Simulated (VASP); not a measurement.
Set up this calculation in VASP 6.6.1, as the native input.

| Item | Value |
| --- | --- |
| Task | electric field gradients |
| Functional | PBEsol |
| Potentials or basis | VASP PAW PBE potentials, release 64 (Ti_sv) |
| Cutoff | 400 eV |
| k mesh | 13 × 13 × 7 |
| Occupations | fermi-dirac, width 0.05 eV |
| Spin | no spin polarisation |
| Dipole correction | no |
| Further INCAR settings | ALGO = Normal; EDIFF = 1e-08; NBANDS = 19 |

The structure of Ti lies in POSCAR:

```
Ti
1.0
    2.9500000000      0.0000000000      0.0000000000
   -1.4750000000      2.5547749412      0.0000000000
    0.0000000000      0.0000000000      4.6800000000
Ti
2
Direct
    0.3333333333      0.6666666667      0.2500000000
    0.6666666667      0.3333333333      0.7500000000
```

These files were run (other wordings do the same):

INCAR

```
SYSTEM = Ti
  ALGO = Normal
  EDIFF = 1E-8
  ENCUT = 400
  GGA = PS
  GGA_COMPAT = .False.
  ISIF = 2
  ISMEAR = -1
  LASPH = .True.
  LCHARG = .False.
  LEFG = .True.
  LREAL = .False.
  LWAVE = .False.
  NBANDS = 19
  NELM = 120
  PREC = Accurate
  SIGMA = 0.05
```

KPOINTS

```
k-points
0
Gamma
  13 13 7
  0 0 0
```

Potentials or basis: VASP PAW PBE potentials, release 64 (Ti_sv).

Launch:

```sh
$ cat potpaw_PBE.64/Ti_sv/POTCAR > POTCAR
$ mpirun -np 1 vasp_std > vasp.out
```

Results of the run:

```yaml
Pressure: -6.6 GPa
Band_gap_on_the_k_mesh: zero (bands 12 and 13 overlap by 1.09 eV)
Largest_electric_field_gradient_by_atom: Ti +17.0 V/Å²
```

Caveat: the cell stands under tension; without QUAD_EFG the Cq values of the log hold for a quadrupole moment of 1 mb, not for the nuclei; the PAW data sets were made with another functional, which shifts forces and pressure a little.

It took 59 s on 1 thread of Intel Xeon 8481C (shared host), peak memory 0.15 GiB.
